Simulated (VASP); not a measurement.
Here is a VASP 6.6.1 calculation.

Contents of INCAR:

```
SYSTEM = SrGaSnH
PREC     = Accurate       ! precision mode
ENCUT    = 400            ! plane-wave cutoff, eV
EDIFF    = 1E-8           ! SCF threshold, eV
ISMEAR   = -1             ! smearing method
SIGMA    = 0.03           ! smearing width, eV
LREAL    = .FALSE.        ! projectors in reciprocal space
LASPH    = .TRUE.         ! aspherical terms in the spheres
NELM     = 120            ! most SCF steps
ALGO     = Normal         ! electronic algorithm
ISIF     = 2              ! what is computed and relaxed
LWAVE    = .FALSE.        ! write WAVECAR
LCHARG   = .FALSE.        ! write CHGCAR
GGA      = CA             ! functional
LEFG     = .TRUE.       
NBANDS   = 27             ! bands
GGA_COMPAT= .FALSE.
```

KPOINTS

```
regular mesh
0
G
  7 7 5
  0 0 0
```

File POSCAR:

```
SrGaSnH
1.0
    4.4528145453      0.0000000000      0.0000000000
   -2.2264072726      3.8562505145      0.0000000000
    0.0000000000      0.0000000000      5.1563586817
Sr Ga Sn H
1 1 1 1
Direct
    0.0000000000      0.0000000000      0.0000000000
    0.6666666667      0.3333333333      0.6006000000
    0.3333333333      0.6666666667      0.4521000000
    0.6666666667      0.3333333333      0.9366000000
```

Potentials or basis: VASP PAW LDA potentials, release 64 (Sr_sv, Ga_d, Sn_d, H).

Run with:

```bash
$ cat potpaw_LDA.64/Sr_sv/POTCAR potpaw_LDA.64/Ga_d/POTCAR potpaw_LDA.64/Sn_d/POTCAR potpaw_LDA.64/H/POTCAR > POTCAR
$ mpirun -np 1 vasp_std > vasp.out
```

(1) What does it give for the largest force?

(2) Predict the band gap on the k mesh.

(3) What does it give for the pressure?

Answers

(1) 0.071 eV/Å.

(2) 0.49 eV (least direct gap 0.69 eV).

(3) -3.3 GPa.

Caveat: the cell stands under tension; without QUAD_EFG the Cq values of the log hold for a quadrupole moment of 1 mb, not for the nuclei; spin-orbit coupling is left out, which moves the levels of the heavy elements.

Timing: the VASP run behind this (4 atoms in its input) took 34 s on one MPI rank of Intel Xeon 8481C. The host was shared with other jobs.
